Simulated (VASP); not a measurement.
Write the native input for VASP 6.6.1 that does the following.

- Task: single point
- Functional: PBE
- Potentials or basis: VASP PAW PBE potentials, release 64 (Pd)
- Cutoff: 520 eV
- k mesh: 19 × 19 × 19
- Occupations: fermi-dirac, width 0.08 eV
- Spin: no spin polarisation
- Dipole correction: no
- Further INCAR settings: ALGO = Normal; EDIFF = 1e-06; NBANDS = 11

The structure of Pd lies in POSCAR:

```
Pd
1.0
    0.0000000000      1.9591159793      1.9591159793
    1.9591159793      0.0000000000      1.9591159793
    1.9591159793      1.9591159793      0.0000000000
Pd
1
Direct
    0.0000000000      0.0000000000      0.0000000000
```

The input as run:

INCAR

```
SYSTEM = Pd
PREC = Accurate
ENCUT = 520
EDIFF = 1E-6
ISMEAR = -1
SIGMA = 0.08
LREAL = .False.
LASPH = .True.
NELM = 80
ALGO = Normal
ISIF = 2
LWAVE = .False.
LCHARG = .False.
GGA = PE
NBANDS = 11
```

KPOINTS

```
Automatic mesh
0
Gamma
  19 19 19
  0 0 0
```

Potentials or basis: VASP PAW PBE potentials, release 64 (Pd).

Command:

```console
$ cat potpaw_PBE.64/Pd/POTCAR > POTCAR
$ mpirun -np 1 vasp_std > vasp.out
```

Results of the run:

| Property | Result |
| --- | --- |
| Pressure | 3.3 GPa |
| Band gap on the k mesh | zero (bands 5 and 6 overlap by 1.52 eV) |

Caveat: the cell stands under pressure.

Wall time 23 s on 1 thread of Intel(R) Xeon(R) Platinum 8259CL CPU @ 2.50GHz (Skylake/Cascade Lake), on a shared host, peak memory 0.16 GiB.
